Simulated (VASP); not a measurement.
Wanted: the native input for a VASP 6.6.1 run.

* Task: single point
* Functional: r2SCAN
* Potentials or basis: VASP PAW PBE potentials, release 64 (Mg)
* Cutoff: 660 eV
* k mesh: 11 × 11 × 6
* Occupations: gaussian, width 0.1 eV
* Spin: no spin polarisation
* Dipole correction: no
* Further INCAR settings: ALGO = Normal; EDIFF = 1e-06; NBANDS = 9

Crystal: Mg.

```
Mg
1.0
     3.21470    0.00000    0.00000
    -1.60735    2.78401    0.00000
     0.00000    0.00000    5.22030
Mg
2
Cartesian
  0.0000 1.8560 1.3051
  1.6073 0.9280 3.9152
```

These files were run (other wordings do the same):

POSCAR

```
Mg
1.0
    3.2146991900      0.0000000000      0.0000000000
   -1.6073496000      2.7840111700      0.0000000000
    0.0000000000      0.0000000000      5.2203000000
Mg
2
Direct
    0.3333333300      0.6666666700      0.2500000000
    0.6666666700      0.3333333300      0.7500000000
```

INCAR.step1

```
SYSTEM = Mg
ALGO     = Normal         ! electronic algorithm
EDIFF    = 1E-5           ! SCF threshold, eV
ENCUT    = 660            ! plane-wave cutoff, eV
GGA      = PE             ! functional
GGA_COMPAT= .FALSE.      
ISMEAR   = 0              ! smearing method
LASPH    = .TRUE.         ! aspherical terms in the spheres
LCHARG   = .FALSE.        ! write CHGCAR
LREAL    = .FALSE.        ! projectors in reciprocal space
LWAVE    = .TRUE.         ! write WAVECAR
NBANDS   = 9              ! bands
NELM     = 120            ! most SCF steps
PREC     = Accurate       ! precision mode
SIGMA    = 0.1            ! smearing width, eV
```

INCAR.step2

```
SYSTEM = Mg
ALGO     = Normal         ! electronic algorithm
EDIFF    = 1E-6           ! SCF threshold, eV
ENCUT    = 660            ! plane-wave cutoff, eV
GGA_COMPAT= .FALSE.      
ISIF     = 2              ! what is computed and relaxed
ISMEAR   = 0              ! smearing method
ISTART   = 1            
LASPH    = .TRUE.         ! aspherical terms in the spheres
LCHARG   = .FALSE.        ! write CHGCAR
LMIXTAU  = .TRUE.       
LREAL    = .FALSE.        ! projectors in reciprocal space
LWAVE    = .FALSE.        ! write WAVECAR
METAGGA  = R2SCAN         ! meta-GGA
NBANDS   = 9              ! bands
NELM     = 120            ! most SCF steps
PREC     = Accurate       ! precision mode
SIGMA    = 0.1            ! smearing width, eV
```

KPOINTS

```
k-points
0
G
  11 11 6
  0 0 0
```

Potentials or basis: VASP PAW PBE potentials, release 64 (Mg).

Launch:

```console
$ cat potpaw_PBE.64/Mg/POTCAR > POTCAR
$ cp INCAR.step1 INCAR
$ mpirun -np 1 vasp_std > vasp.out
$ cp INCAR.step2 INCAR
$ mpirun -np 1 vasp_std > vasp.out
```

It gave:

The pressure is -1.5 GPa. The band gap on the k mesh is zero (bands 2 and 3 overlap by 2.08 eV).

Caveat: the PAW data sets were made with another functional, which shifts forces and pressure a little.

It took 100 s on 1 thread of Intel Xeon 8481C, with other jobs on the host, peak memory 0.21 GiB.
